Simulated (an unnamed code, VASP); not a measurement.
Two plane-wave programs on ScSb2N3

```
Sc Sb N
1.0
     5.78073    0.00000    0.00000
    -2.89037    5.00626    0.00000
     0.00000    0.00000    3.69735
Sc Sb N
1 2 3
Direct
  0.00000 0.00000 0.00000
  0.33333 0.66667 0.00000
  0.66667 0.33333 0.00000
  0.00000 0.50000 0.50000
  0.50000 0.50000 0.50000
  0.50000 0.00000 0.50000
```

Change from the starting cell: species swapped into the CeSi2Ru3 type (P6/mmm, No. 191).

Alike in both runs: task relaxation of cell and atoms; functional PBE; k mesh 3 × 3 × 6; occupations gaussian, width 0.1 eV; no spin polarisation.

```csv
,VASP,unnamed code
version,VASP 6.6.1,unnamed code
potentials or method,"VASP PAW PBE potentials, release 64 (Sc_sv, Sb, N)","scalar-relativistic, plane waves, PAW"
plane-wave cutoff (eV),600,420
valence electrons in the cell,36,56
```

```tsv
	VASP	unnamed code	unnamed code less VASP
gap on the k mesh at the Fermi level, each at its own relaxed structure (eV)	none	none	-
relaxed volume (Å³/atom)	15.26	15.36	+0.096
relaxed length of the cell vector where the two differ most in proportion (Å)	5.853	5.867	+0.0136
```

A gap of «none» marks a metal or a gap that the smearing closes. VASP's potentials hold 36 valence electrons a cell and the unnamed code's 56, so a difference there can come from the potentials and not from the codes.

The k mesh is coarse, so the values compare programs but aren't converged. Spin-orbit coupling is off throughout.

How long it took:

- unnamed code: 24 s of wall time on 1 thread of an Arm Neoverse V1, started by `dft run input.yaml --threads 1 --pin off --max-ram 2560MiB --backend cpu --events-out ev --progress --plain --runs-dir out`.

Each time is that of a single run on a host shared with other jobs, which can slow it. The unnamed code's time covers its whole relaxation, of 7 steps. The unnamed code was a development build.
